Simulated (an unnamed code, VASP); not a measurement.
Two plane-wave programs on SnSe2

INCAR

```
PREC = Accurate ; ENCUT = 520
EDIFF = 1E-6 ; ISMEAR = 0
SIGMA = 0.05 ; LREAL = False
LASPH = True ; NELM = 100
ALGO = Normal ; ISIF = 2
LWAVE = False ; LCHARG = True
GGA = PE ; IVDW = 12
LELF = True ; LVHAR = True
NBANDS = 64
```

The input KPOINTS:

```
regular mesh
0
Gamma
  7 5 2
```

The input POSCAR:

```
SnSe2
1.0
    1.9054993908     -3.3004217586      0.0000000000
    0.0000000000      0.0000000000     -6.1370000000
   11.7506430931      6.0506632102      1.0230379000
Sn Se
4 8
Direct
   -0.1458625000      0.1458625000      0.8750000000
    0.4791625000      0.0208375000      0.1250000000
   -0.0625125000      0.0625125000      0.3750000000
    0.3958125000      0.1041875000      0.6250000000
    0.3402458333      0.9097541667      0.9583333333
   -0.0347291667      0.7847291667      0.2083333333
    0.4235958333      0.8264041667      0.4583333333
   -0.1180791667      0.8680791667      0.7083333333
   -0.0069458333      0.2569458333      0.0416666667
    0.4513791667      0.2986208333      0.2916666667
   -0.0902958333      0.3402958333      0.5416666667
    0.3680291667      0.3819708333      0.7916666667
```

Input for the unnamed code:

```yaml
crystal:
  lattice:
    - [1.9054993908, -3.3004217586, 0.0]
    - [0.0, 0.0, -6.137]
    - [11.7506430931, 6.0506632102, 1.0230379]
  atoms:
    - { symbol: Sn, position: [-0.1458625, 0.1458625, 0.875] }
    - { symbol: Sn, position: [0.4791625, 0.0208375, 0.125] }
    - { symbol: Sn, position: [-0.0625125, 0.0625125, 0.375] }
    - { symbol: Sn, position: [0.3958125, 0.1041875, 0.625] }
    - { symbol: Se, position: [0.3402458333, 0.9097541667, 0.9583333333] }
    - { symbol: Se, position: [-0.0347291667, 0.7847291667, 0.2083333333] }
    - { symbol: Se, position: [0.4235958333, 0.8264041667, 0.4583333333] }
    - { symbol: Se, position: [-0.1180791667, 0.8680791667, 0.7083333333] }
    - { symbol: Se, position: [-0.0069458333, 0.2569458333, 0.0416666667] }
    - { symbol: Se, position: [0.4513791667, 0.2986208333, 0.2916666667] }
    - { symbol: Se, position: [-0.0902958333, 0.3402958333, 0.5416666667] }
    - { symbol: Se, position: [0.3680291667, 0.3819708333, 0.7916666667] }
basis:
  ecutwfc: 420
kpoints:
  mp_grid: { grid: [7, 5, 2] }
hamiltonian:
  xc: pbe
  dispersion: d3bj
scf:
  occupations: { method: gaussian, width: 0.05 }
output:
  forces: true
  stress: true
  eigenvalues: true
  write_density: true
  write_potential: true
  elf: true
  volumetric_format: npy
```

Alike in both runs: task single point; functional PBE; dispersion D3(BJ); k mesh 7 × 5 × 2; occupations gaussian, width 0.05 eV; no spin polarisation.

```csv
,VASP,unnamed code
version,VASP 6.6.1,unnamed code
potentials or method,"VASP PAW PBE potentials, release 64 (Sn_d, Se)","scalar-relativistic, plane waves, PAW"
plane-wave cutoff (eV),520,420
valence electrons in the cell,104,184
```

The unnamed code gave:

| Item | Value |
| --- | --- |
| gap on the k mesh at the Fermi level (eV) | none |
| pressure (GPa) | 8.0 |
| traceless stress, the component that is largest in VASP (GPa) | 3.24 |
| rms of the force components (eV/Å) | 1.769 |

Q: Estimate VASP's values.

A: gap on the k mesh at the Fermi level (eV): none; pressure (GPa): 8.1; traceless stress, the component that is largest in VASP (GPa): 3.25; rms of the force components (eV/Å): 1.773.

Atom by atom the forces differ by 0.008 eV/Å (rms over components). A gap of «none» marks a metal or a gap that the smearing closes. VASP's potentials hold 104 valence electrons a cell and the unnamed code's 184, so a difference there can come from the potentials and not from the codes.

Cost of the runs:

|  | unnamed code | VASP |
| --- | --- | --- |
| wall time | 60 s | not given |
| run on | 2 threads | 1 core |
| processor | Arm Neoverse V1 | Intel Xeon Platinum 8259CL (Skylake/Cascade Lake) |
| launch command | `dft run input.yaml --threads 2 --pin off --max-ram 5120MiB --backend cpu --events-out ev --progress --plain --runs-dir out` | `mpirun -np 1 vasp_std > vasp.out` |

Each time is that of a single run on a host shared with other jobs, which can slow it. A time includes anything else that the run computed. The unnamed code was a development build.
